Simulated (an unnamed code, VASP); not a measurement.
# TiNi in VASP and in the unnamed code

```xyz
2
Lattice="2.8726 0.0000 0.0000 0.0000 2.8726 0.0000 0.0000 0.0000 3.5814" Properties=species:S:1:pos:R:3 pbc="T T T"
Ti    1.4363    1.4363    1.7907
Ni    0.0000    0.0000    0.0000
```

Change from the starting cell: strain +0.050 along x and y, +0.000 along z, atoms carried along.

Alike in both runs: task single point; functional PBEsol; k mesh 18 × 18 × 14; occupations gaussian, width 0.15 eV; no spin polarisation.

```csv
,VASP,unnamed code
version,VASP 6.6.1,unnamed code
potentials or method,"VASP PAW PBE potentials, release 64 (Ti_sv, Ni)","scalar-relativistic, plane waves, PAW"
plane-wave cutoff (eV),550,420
valence electrons in the cell,22,30
```

VASP gave:

- gap on the k mesh at the Fermi level (eV): none
- pressure (GPa): -17.1
- traceless stress, the component that is largest in VASP (GPa): -2.02

Question: Estimate the unnamed code's values.

Answer: gap on the k mesh at the Fermi level (eV): none; pressure (GPa): -17.3; traceless stress, the component that is largest in VASP (GPa): -1.97.

VASP's potentials were made for PBE, not for PBEsol. A gap of «none» marks a metal or a gap that the smearing closes. VASP's potentials hold 22 valence electrons a cell and the unnamed code's 30, so a difference there can come from the potentials and not from the codes.
